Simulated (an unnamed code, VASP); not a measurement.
## Two plane-wave programs on Cd2HgO3

```xyz
12
Lattice="3.4252 -0.0354 0.6429 -0.0519 5.9978 0.6400 1.6201 0.9369 9.6164" Properties=species:S:1:pos:R:3 pbc="T T T"
Cd    0.5424    2.3242    6.3283
Cd    2.2290    5.3054    6.9697
Cd    2.7643    1.5939    3.9296
Cd    1.0258    4.6105    3.9281
Hg    0.0000    0.0000    0.0000
Hg    1.6866    2.9812    0.6414
O     2.0475    1.1831    7.6828
O     0.3089    4.1997    7.6813
O     0.8100    0.4685    4.8082
O     2.4967    3.4496    5.4497
O     1.2593    2.7350    2.5751
O     2.9460    5.7162    3.2166
```

Change from the starting cell: cell x2, atoms moved at random (sigma 0.05 Å) and cell strained at random (1.5 %), then relaxed without symmetry.

Alike in both runs: functional PBE; k mesh 6 × 4 × 4; occupations gaussian, width 0.2 eV; no spin polarisation.

The unnamed code relaxed the structure, and its values are those at the end. VASP's run is a single point on that final structure, the one shown.

```csv
,VASP,unnamed code
version,VASP 6.6.1,unnamed code
potentials or method,"VASP PAW PBE potentials, release 64 (Cd, Hg, O)","scalar-relativistic, plane waves, PAW"
plane-wave cutoff (eV),520,420
valence electrons in the cell,108,156
```

|  | VASP | unnamed code | unnamed code less VASP |
| --- | --- | --- | --- |
| gap on the k mesh at the Fermi level (eV) | none | none | - |
| pressure (GPa) | 1.4 | 0.0 | -1.40 |
| rms of the force components (eV/Å) | 0.087 | 0.000 | -0.0863 |

A gap of «none» marks a metal or a gap that the smearing closes. The functional is the same, so the differences come from potentials, cutoffs and numerics. VASP's potentials hold 108 valence electrons a cell and the unnamed code's 156, so a difference there can come from the potentials and not from the codes.

Spin-orbit coupling is off throughout.

Run times:

|  | unnamed code | VASP |
| --- | --- | --- |
| wall time | 6.0 min | not given |
| run on | 4 threads | 1 core |
| processor | Intel Xeon Platinum 8375C (Ice Lake) | Intel Xeon Platinum 8259CL (Skylake/Cascade Lake) |
| launch command | `dft run input.yaml --threads 4 --pin off --max-ram 8192MiB --backend cpu --events-out ev --progress --plain --runs-dir out` | `mpirun -np 1 vasp_std > vasp.out` |

Each time is that of a single run on a host shared with other jobs, which can slow it. The unnamed code's time covers its whole relaxation, of 21 steps. The unnamed code was a development build.
